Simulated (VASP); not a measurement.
# Sn32C31 (a cell with a defect) in VASP: notebook

Runs on Sn32C31 (a cell with a defect). Level: PBEsol. Tasks: relaxation of the atoms, single point.

All numbers are computed with VASP 6.6.1; they aren't measurements. Logs are shortened: lines on timing, memory, paths and dates and some standing lists are left out, and cuts for length are marked.

### 1 The cell of the first run

The cell holds a defect, 63 atoms: a = 10.068 Å, b = 10.068 Å, c = 10.068 Å, α = 90.00°, β = 90.00°, γ = 90.00°.

### 2 Relaxation of the atoms, PBEsol

Contents of INCAR:

```
SYSTEM = Sn32C31
ALGO = Normal ; EDIFF = 1E-7
EDIFFG = -0.03 ; ENCUT = 520
GGA = PS ; GGA_COMPAT = .False.
IBRION = 2 ; ISIF = 2
ISMEAR = -1 ; ISYM = -1
KPAR = 1 ; LASPH = .True.
LCHARG = .False. ; LREAL = Auto
LWAVE = .False. ; NELECT = 576.0
NELM = 120 ; NELMIN = 4
NSW = 100 ; PREC = Accurate
SIGMA = 0.05
```

Contents of KPOINTS:

```
explicit points
1
Reciprocal
  0.25000000   0.25000000   0.25000000 1
```

Contents of POSCAR:

```
Sn32C31
1.0
   10.0679620000      0.0000000000      0.0000000000
    0.0000000000     10.0679620000      0.0000000000
    0.0000000000      0.0000000000     10.0679620000
Sn C
32 31
Direct
    0.0000110000      0.0001400000      0.0020810000
    0.9977480000      0.0012440000      0.5021150000
    0.9998220000      0.5011150000      0.0005070000
    0.0003550000      0.5009310000      0.4987450000
    0.4977770000      0.9994200000      0.9951650000
    0.5039560000      0.9995150000      0.5007910000
    0.5019860000      0.5016140000      0.9979840000
    0.5004380000      0.4972810000      0.5020430000
    0.2503210000      0.2516020000      0.0006370000
    0.2501780000      0.2501240000      0.4983660000
    0.2511410000      0.7510490000      0.9985500000
    0.2497000000      0.7528800000      0.5034150000
    0.7479530000      0.2491450000      0.0006690000
    0.7486390000      0.2518310000      0.5015560000
    0.7503050000      0.7501130000      0.0009170000
    0.7488140000      0.7522790000      0.5009290000
    0.2457630000      0.9987560000      0.2492240000
    0.2491340000      0.0009300000      0.7475330000
    0.2494420000      0.5010190000      0.2499340000
    0.2477250000      0.4971150000      0.7450870000
    0.7541800000      0.0014410000      0.2498140000
    0.7547790000      0.0009120000      0.7485180000
    0.7494250000      0.5009340000      0.2479330000
    0.7503600000      0.4988290000      0.7486350000
    0.0016920000      0.2499910000      0.2519390000
    0.9989450000      0.2511350000      0.7529920000
    0.0030170000      0.7510000000      0.2475900000
    0.9971690000      0.7460440000      0.7470430000
    0.5001380000      0.2494170000      0.2509750000
    0.5011840000      0.2498980000      0.7526870000
    0.5011630000      0.7519440000      0.2523980000
    0.5008860000      0.7491780000      0.7507090000
    0.1237160000      0.1268520000      0.1233890000
    0.1222600000      0.1247730000      0.6247950000
    0.1235660000      0.6251720000      0.1247690000
    0.1251910000      0.6267630000      0.6254470000
    0.6253560000      0.1238690000      0.1231750000
    0.6198490000      0.1249960000      0.6254290000
    0.6215440000      0.6270080000      0.1230980000
    0.3763000000      0.3747920000      0.1244670000
    0.3757120000      0.3740730000      0.6249240000
    0.3783480000      0.8774880000      0.1273050000
    0.3751560000      0.8759910000      0.6266780000
    0.8711440000      0.3749290000      0.1248010000
    0.8762390000      0.3749730000      0.6245870000
    0.8755110000      0.8762420000      0.1269640000
    0.8710850000      0.8731100000      0.6268450000
    0.3755390000      0.1249850000      0.3761520000
    0.3755670000      0.1229620000      0.8735720000
    0.3749710000      0.6223390000      0.3747940000
    0.3730310000      0.6244980000      0.8742940000
    0.8770700000      0.1260760000      0.3765430000
    0.8746200000      0.1223170000      0.8771500000
    0.8757630000      0.6230310000      0.3793080000
    0.8754760000      0.6232670000      0.8738300000
    0.1219880000      0.3746120000      0.3717140000
    0.1250450000      0.3737870000      0.8749540000
    0.1240110000      0.8740730000      0.3735510000
    0.1256140000      0.8738070000      0.8728150000
    0.6280820000      0.3746260000      0.3752990000
    0.6244840000      0.3769700000      0.8762620000
    0.6246530000      0.8753510000      0.3729010000
    0.6232840000      0.8756840000      0.8758930000
```

Potentials or basis: VASP PAW PBE potentials, release 64 (Sn_d, C).

Command:

```bash
$ cat potpaw_PBE.64/Sn_d/POTCAR potpaw_PBE.64/C/POTCAR > POTCAR
$ mpirun -np 8 vasp_std > vasp.out
```

OUTCAR:

```text
SYSTEM = Sn32C31
   EDIFF = 1E-7
   EDIFFG = -0.03
   ENCUT = 520
   GGA = PS
   IBRION = 2
   ISIF = 2
   ISMEAR = -1
   ISYM = -1
   LASPH = .True.
   LREAL = Auto
   NELECT = 576.0
   NELM = 120
   NELMIN = 4
   NSW = 100
   PREC = Accurate

 ion  position               nearest neighbor table
   1  0.000  0.000  0.002-  33 2.16  53 2.17  46 2.17  59 2.22  17 3.51  21 3.51  27 3.52  22 3.55
                            25 3.56  15 3.56  26 3.56  11 3.56  13 3.57   9 3.57  18 3.59  28 3.62
   2  0.998  0.001  0.502-  34 2.15  52 2.16  47 2.21  58 2.22  22 3.48  21 3.53  18 3.54  16 3.54
                            25 3.55  14 3.56  28 3.56  12 3.56  26 3.57  17 3.57  10 3.57  27 3.59
   3  1.000  0.501  0.001-  35 2.16  55 2.17  57 2.20  44 2.20  27 3.54  26 3.54  23 3.54  28 3.55
                            15 3.55  19 3.55   9 3.56  11 3.57  24 3.57  25 3.58  20 3.58  13 3.59
   4  0.000  0.501  0.499-  54 2.13  56 2.18  45 2.19  36 2.19  28 3.51  20 3.52  25 3.54  19 3.54
                            24 3.56  10 3.56  14 3.57  27 3.57  12 3.57  23 3.57  16 3.58  26 3.59
   5  0.498  0.999  0.995-  49 2.14  63 2.14  42 2.17  37 2.21  30 3.51  32 3.52  11 3.52  18 3.53
                             9 3.56  13 3.56  15 3.57  22 3.59  31 3.59  29 3.60  17 3.60  21 3.64
   6  0.504  1.000  0.501-  38 2.13  62 2.17  43 2.20  48 2.20  16 3.50  31 3.53  14 3.54  22 3.55
                            29 3.56  32 3.56  12 3.57  21 3.57  18 3.57  30 3.58  10 3.59  17 3.63
   7  0.502  0.502  0.998-  61 2.14  39 2.15  51 2.18  40 2.20  32 3.52  15 3.54  30 3.54  23 3.54
                            24 3.54  13 3.55  11 3.56   9 3.57  19 3.59  31 3.59  29 3.60  20 3.61
   8  0.500  0.497  0.502-  41 2.16  60 2.19  50 2.20  14 3.51  20 3.53  24 3.53  10 3.54  30 3.55
                            29 3.55  32 3.56  19 3.58  23 3.58  16 3.58  31 3.59  12 3.60
   9  0.250  0.252  0.001-  40 2.17  57 2.17  33 2.17  49 2.21  19 3.55  30 3.55  26 3.55   5 3.56
[... 76 lines left out ...]
  62  0.625  0.875  0.373-  31 2.14   6 2.17  16 2.18  21 2.20
  63  0.623  0.876  0.876-   5 2.14  32 2.17  15 2.20  22 2.23

IMPORTANT INFORMATION: All symmetrisations will be switched off!
NOSYMM: (Re-)initialisation of all symmetry stuff for point group C_1.

----------------------------------------------------------------------------------------

                                     Primitive cell

  volume of cell :    1020.5275

  direct lattice vectors                    reciprocal lattice vectors
    10.067962000  0.000000000  0.000000000     0.099324968  0.000000000  0.000000000
     0.000000000 10.067962000  0.000000000     0.000000000  0.099324968  0.000000000
     0.000000000  0.000000000 10.067962000     0.000000000  0.000000000  0.099324968

  length of vectors
    10.067962000 10.067962000 10.067962000     0.099324968  0.099324968  0.099324968

  position of ions in fractional coordinates (direct lattice)
     0.000011000  0.000140000  0.002081000
     0.997748000  0.001244000  0.502115000
     0.999822000  0.501115000  0.000507000
     0.000355000  0.500931000  0.498745000
     0.497777000  0.999420000  0.995165000
     0.503956000  0.999515000  0.500791000
[... 55 lines left out ...]
     0.624653000  0.875351000  0.372901000
     0.623284000  0.875684000  0.875893000

  ion indices of the primitive-cell ions
   primitive index   ion index
                 1           1
                 2           2
                 3           3
                 4           4
                 5           5
                 6           6
[... 55 lines left out ...]
                62          62
                63          63

----------------------------------------------------------------------------------------

 KPOINTS: explicit points

Read explicit list of k-points.

 Found      1 k-points:

 Following reciprocal coordinates:
            Coordinates               Weight
  0.250000  0.250000  0.250000      1.000000
[... 36 lines left out ...]
   IMIX   =      4    mixing-type and parameters
     AMIX     =   0.40;   BMIX     =  1.00
     AMIX_MAG =   1.60;   BMIX_MAG =  1.00
  volume/ion in A,a.u.               =      16.20       109.32
  Fermi-wavevector in a.u.,A,eV,Ry     =   1.352926  2.556660 24.904229  1.830409
  Thomas-Fermi vector in A             =   2.480224
   LORBIT       =      0    0 simple, 1 ext, 2 COOP (PROOUT), +10 PAW based schemes
   GGA     = PS    functional components
   LHFCALC =     F    Hartree Fock is set to
   AEXX    =    0.0000 exact exchange contribution
   IVDW    =     0    specifies the selected vdW correction
   LEPSILON=     F    determine dielectric tensor
   LRPA    =     F    only Hartree local field effects (RPA)
 conjugate gradient relaxation of ions
 non-spin polarized calculation
  energy-cutoff  :      520.00
  volume of cell :     1020.53
 maximum number of plane-waves:     27460
 NGX is ok and might be reduce to    80

--------------------------------------- Ionic step        1  -------------------------------------------

 number of electron     576.0000085 magnetization

 Free energy of the ion-electron system (eV)
  ---------------------------------------------------
  ext. energy  EPLUGINS =         0.00000000
  ---------------------------------------------------
  free energy    TOTEN  =      -347.14531900 eV

  energy without entropy =     -346.98950587  energy(sigma->0) =     -347.06741243

------------------------ aborting loop because EDIFF is reached ----------------------------------------

  FORCE on cell =-STRESS in cart. coord.  units (eV):
  Direction    XX          YY          ZZ          XY          YZ          ZX
  --------------------------------------------------------------------------------------
  -------------------------------------------------------------------------------------
  Total       58.9169869     59.3400999     58.9375607     -5.0736895     -2.7569305     -2.9731234
  in kB       92.4967359     93.1610023     92.5290358     -7.9654398     -4.3282437     -4.6676557
  external PRESSURE =      92.7289246 kB  Pullay stress =       0.0000000 kB
[... 272 lines left out ...]
  FREE ENERGIE OF THE ION-ELECTRON SYSTEM (eV)
  ---------------------------------------------------
  free  energy   TOTEN  =      -348.9213995307 eV

  energy  without entropy=     -348.9135256311  energy(sigma->0) =     -348.91746258

[... ionic steps 4 to 13 ...]

--------------------------------------- Ionic step       14  -------------------------------------------

 number of electron     576.0000150 magnetization

------------------------ aborting loop because EDIFF is reached ----------------------------------------
[... 189 lines left out ...]
--------------------------------------- Ionic step       16  -------------------------------------------

 number of electron     576.0000147 magnetization

 Free energy of the ion-electron system (eV)
  ---------------------------------------------------
  ext. energy  EPLUGINS =         0.00000000
  ---------------------------------------------------
  free energy    TOTEN  =      -349.39532817 eV

  energy without entropy =     -349.39370646  energy(sigma->0) =     -349.39451732

 E-fermi :   9.2945     XC(G=0): -11.0767

 val. band max:        8.9106179971   @ k =   0.2500   0.2500   0.2500
 cond. band min:       9.6818937060   @ k =   0.2500   0.2500   0.2500
 fundamental gap:      0.7712757089
 Fermi energy:         9.2945085611

 k-point     1 :       0.2500    0.2500    0.2500
  band No.  band energies     occupation
      1     -13.4368      2.00000
      2     -13.3945      2.00000
      3     -13.3944      2.00000
      4     -13.3734      2.00000
      5     -13.3720      2.00000
      6     -13.3718      2.00000
[... 292 lines left out ...]
    299      10.8459      0.00000
    300      10.9187      0.00000
 [bands above 300 left out]

------------------------ aborting loop because EDIFF is reached ----------------------------------------

  FORCE on cell =-STRESS in cart. coord.  units (eV):
  Direction    XX          YY          ZZ          XY          YZ          ZX
  --------------------------------------------------------------------------------------
  -------------------------------------------------------------------------------------
  Total       52.5534700     52.5575348     52.5600994     -4.6880423     -4.6714691     -4.6673114
  in kB       82.5063313     82.5127128     82.5167392     -7.3599930     -7.3339739     -7.3274465
  external PRESSURE =      82.5119278 kB  Pullay stress =       0.0000000 kB
[... 78 lines left out ...]
  FREE ENERGIE OF THE ION-ELECTRON SYSTEM (eV)
  ---------------------------------------------------
  free  energy   TOTEN  =      -349.3953281665 eV

  energy  without entropy=     -349.3937064646  energy(sigma->0) =     -349.39451732

 reached required accuracy - stopping structural energy minimisation
```

Wall time 61 min (8 MPI ranks of AMD EPYC 7R13 (Zen 3), shared host); peak memory 0.34 GiB.

Results:

```
Free energy                  : -349.3953 eV
Energy gained by relaxing    : 35.7 meV/atom
Ionic steps                  : 16
Largest force after relaxing : 0.019 eV/Å
```

Forces in eV/Å, atoms in the order of the input:
```
Sn   0.007  0.006  0.001
Sn  -0.003  0.004 -0.007
Sn  -0.001 -0.010 -0.003
Sn  -0.011 -0.002  0.002
Sn  -0.006 -0.008 -0.006
Sn   0.002  0.002  0.005
Sn   0.000  0.000 -0.007
Sn   0.003  0.003 -0.002
Sn  -0.007 -0.006  0.001
Sn   0.001 -0.001 -0.007
Sn  -0.002  0.007  0.000
Sn  -0.003  0.006  0.005
Sn   0.009  0.004  0.004
Sn   0.004  0.000  0.006
Sn  -0.005  0.000 -0.001
Sn   0.001  0.002 -0.005
Sn  -0.007 -0.001 -0.008
Sn  -0.006  0.005 -0.002
Sn   0.001 -0.010 -0.002
Sn   0.004 -0.002  0.000
Sn   0.008 -0.001  0.003
Sn   0.002  0.000 -0.003
Sn   0.009 -0.003 -0.008
Sn  -0.002 -0.002 -0.002
Sn   0.011 -0.005  0.001
Sn  -0.005  0.006  0.004
Sn  -0.005  0.002  0.010
Sn  -0.003 -0.005  0.003
Sn  -0.006 -0.003  0.005
Sn   0.007 -0.004  0.000
Sn   0.001  0.004  0.001
Sn  -0.008  0.002  0.002
C   -0.004 -0.004 -0.008
C    0.002  0.001 -0.002
C   -0.002  0.002 -0.001
C    0.006  0.000 -0.002
C    0.003  0.004  0.000
C   -0.004  0.004 -0.005
C   -0.001  0.001 -0.001
C   -0.011 -0.007  0.010
C    0.002  0.006  0.002
C   -0.005  0.008  0.003
C   -0.008  0.002  0.003
C    0.001 -0.005  0.002
C    0.009 -0.001  0.003
C   -0.002  0.002  0.004
C    0.006  0.009 -0.006
C   -0.004  0.010 -0.002
C   -0.010  0.000  0.010
C   -0.006 -0.003 -0.007
C   -0.004 -0.001  0.010
C    0.005 -0.006 -0.003
C    0.000 -0.002  0.007
C    0.012  0.007 -0.003
C    0.003 -0.010  0.006
C    0.013 -0.012 -0.005
C    0.003 -0.011  0.001
C    0.005  0.009 -0.013
C    0.009 -0.003  0.005
C   -0.008 -0.003 -0.007
C   -0.001  0.001  0.007
C    0.006  0.003 -0.007
C   -0.006  0.007  0.008
```

The path:
```
step  energy change (eV)  largest force (eV/Å)  pressure (GPa)
   1              0.0000                2.6610            9.27
   2             -1.6782                1.8829            8.73
   3             -1.7761                1.4881            8.66
   4             -2.1361                0.4070            8.36
   5             -2.1374                0.4126            8.35
   6             -2.2093                0.1960            8.31
   7             -2.2116                0.2006            8.31
   8             -2.2359                0.1450            8.27
   9             -2.2389                0.1221            8.26
  10             -2.2452                0.0561            8.25
  11             -2.2452                0.0565            8.25
  12             -2.2475                0.0366            8.24
  13             -2.2479                0.0437            8.24
  14             -2.2494                0.0330            8.24
  15             -2.2494                0.0348            8.24
  16             -2.2500                0.0188            8.25
```

Final structure:
```cif
data_structure
_symmetry_space_group_name_H-M 'P 1'
_symmetry_Int_Tables_number 1
_cell_length_a 10.0680
_cell_length_b 10.0680
_cell_length_c 10.0680
_cell_angle_alpha 90.000
_cell_angle_beta 90.000
_cell_angle_gamma 90.000
_cell_volume 1020.53
loop_
_atom_site_label
_atom_site_type_symbol
_atom_site_fract_x
_atom_site_fract_y
_atom_site_fract_z
_atom_site_occupancy
Sn1 Sn 0.99884 0.99915 0.99899 1
Sn2 Sn 0.99906 0.99927 0.50131 1
Sn3 Sn 0.99912 0.50139 0.99934 1
Sn4 Sn 0.99897 0.50009 0.49993 1
Sn5 Sn 0.50107 0.99938 0.99934 1
Sn6 Sn 0.49982 0.99918 0.49993 1
Sn7 Sn 0.49988 0.50010 0.99901 1
Sn8 Sn 0.51924 0.51943 0.51963 1
Sn9 Sn 0.25052 0.25071 0.00026 1
Sn10 Sn 0.25167 0.25197 0.50230 1
Sn11 Sn 0.24950 0.74926 0.99993 1
Sn12 Sn 0.25230 0.75024 0.50001 1
Sn13 Sn 0.74903 0.24973 0.99992 1
Sn14 Sn 0.75007 0.25241 0.49999 1
Sn15 Sn 0.74854 0.74872 0.99648 1
Sn16 Sn 0.73503 0.73528 0.51020 1
Sn17 Sn 0.25043 0.00025 0.25064 1
Sn18 Sn 0.24961 0.00005 0.74927 1
Sn19 Sn 0.25193 0.50244 0.25200 1
Sn20 Sn 0.25217 0.50006 0.75022 1
Sn21 Sn 0.74910 0.00008 0.24964 1
Sn22 Sn 0.74843 0.99651 0.74867 1
Sn23 Sn 0.74999 0.50005 0.25244 1
Sn24 Sn 0.73521 0.51041 0.73525 1
Sn25 Sn 0.00003 0.25072 0.25054 1
Sn26 Sn 0.99990 0.24974 0.74925 1
Sn27 Sn 0.99991 0.74932 0.24960 1
Sn28 Sn 0.99633 0.74878 0.74858 1
Sn29 Sn 0.50221 0.25203 0.25192 1
Sn30 Sn 0.49983 0.25246 0.75016 1
Sn31 Sn 0.49986 0.75027 0.25232 1
Sn32 Sn 0.51024 0.73534 0.73520 1
C1 C 0.12441 0.12461 0.12456 1
C2 C 0.12472 0.12490 0.62465 1
C3 C 0.12486 0.62464 0.12495 1
C4 C 0.12529 0.62505 0.62496 1
C5 C 0.62446 0.12498 0.12491 1
C6 C 0.62481 0.12549 0.62498 1
C7 C 0.62483 0.62502 0.12544 1
C8 C 0.37486 0.37503 0.12628 1
C9 C 0.37509 0.37536 0.62474 1
C10 C 0.37425 0.87552 0.12445 1
C11 C 0.37264 0.87848 0.62554 1
C12 C 0.87528 0.37455 0.12445 1
C13 C 0.87825 0.37276 0.62553 1
C14 C 0.87414 0.87433 0.12396 1
C15 C 0.87401 0.87430 0.62184 1
C16 C 0.37469 0.12638 0.37483 1
C17 C 0.37439 0.12459 0.87549 1
C18 C 0.37542 0.62482 0.37552 1
C19 C 0.37257 0.62569 0.87823 1
C20 C 0.87537 0.12459 0.37445 1
C21 C 0.87406 0.12410 0.87416 1
C22 C 0.87817 0.62564 0.37263 1
C23 C 0.87424 0.62204 0.87432 1
C24 C 0.12616 0.37503 0.37483 1
C25 C 0.12430 0.37459 0.87559 1
C26 C 0.12431 0.87549 0.37457 1
C27 C 0.12381 0.87436 0.87419 1
C28 C 0.62458 0.37549 0.37553 1
C29 C 0.62543 0.37278 0.87827 1
C30 C 0.62537 0.87849 0.37266 1
C31 C 0.62169 0.87435 0.87435 1
```

Caveat: the cell carries a net charge on a neutralising background, which shifts energy and pressure; the cell is charged against a uniform background, so pressure and absolute levels hang on convention; the PAW data sets were made with another functional, which shifts forces and pressure a little; spin-orbit coupling is left out, which moves the levels of the heavy elements.

(Continued in part 2 of 2.)
